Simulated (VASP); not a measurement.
Write the native input for VASP 6.6.1 that does the following.

```
Task                   : single point
Functional             : r2SCAN
Potentials or basis    : VASP PAW PBE potentials, release 64 (Ga_d, P)
Cutoff                 : 550 eV
k mesh                 : 4 × 4 × 4
Occupations            : gaussian, width 0.01 eV
Spin                   : no spin polarisation
Dipole correction      : no
Further INCAR settings : ALGO = Normal; EDIFF = 1e-06; NBANDS = 16
```

Crystal: GaP.

```xyz
2
Lattice="0.0000 2.7254 2.7254 2.7254 0.0000 2.7254 2.7254 2.7254 0.0000" Properties=species:S:1:pos:R:3 pbc="T T T"
Ga    0.0000    0.0000    0.0000
P     1.3627    1.3627    1.3627
```

The input as run:

POSCAR

```
GaP
1.0
    0.0000000000      2.7254101930      2.7254101930
    2.7254101930      0.0000000000      2.7254101930
    2.7254101930      2.7254101930      0.0000000000
Ga P
1 1
Direct
    0.0000000000      0.0000000000      0.0000000000
    0.2500000000      0.2500000000      0.2500000000
```

INCAR.step1

```
ALGO     = Normal         # electronic algorithm
EDIFF    = 1E-5           # SCF threshold, eV
ENCUT    = 550            # plane-wave cutoff, eV
GGA      = PE             # functional
GGA_COMPAT= False        
ISMEAR   = 0              # smearing method
LASPH    = True           # aspherical terms in the spheres
LCHARG   = False          # write CHGCAR
LREAL    = False          # projectors in reciprocal space
LWAVE    = True           # write WAVECAR
NBANDS   = 16             # bands
NELM     = 120            # most SCF steps
PREC     = Accurate       # precision mode
SIGMA    = 0.01           # smearing width, eV
```

INCAR.step2

```
ALGO     = Normal         # electronic algorithm
EDIFF    = 1E-6           # SCF threshold, eV
ENCUT    = 550            # plane-wave cutoff, eV
GGA_COMPAT= False        
ISIF     = 2              # what is computed and relaxed
ISMEAR   = 0              # smearing method
ISTART   = 1            
LASPH    = True           # aspherical terms in the spheres
LCHARG   = False          # write CHGCAR
LMIXTAU  = True         
LREAL    = False          # projectors in reciprocal space
LWAVE    = False          # write WAVECAR
METAGGA  = R2SCAN         # meta-GGA
NBANDS   = 16             # bands
NELM     = 120            # most SCF steps
PREC     = Accurate       # precision mode
SIGMA    = 0.01           # smearing width, eV
```

KPOINTS

```
k-points
0
Gamma
  4 4 4
```

Potentials or basis: VASP PAW PBE potentials, release 64 (Ga_d, P).

Run with:

```sh
$ cat potpaw_PBE.64/Ga_d/POTCAR potpaw_PBE.64/P/POTCAR > POTCAR
$ cp INCAR.step1 INCAR
$ mpirun -np 1 vasp_std > vasp.out
$ cp INCAR.step2 INCAR
$ mpirun -np 1 vasp_std > vasp.out
```

Results of the run:

```
Pressure               : 0.4 GPa
Band gap on the k mesh : 1.88 eV, indirect (least direct gap 2.34 eV)
```

Caveat: the k points lie up to 0.50 Å⁻¹ apart; the PAW data sets were made with another functional, which shifts forces and pressure a little.

It took 87 s on 1 thread of Intel Xeon 8259CL (shared host), peak memory 0.17 GiB.
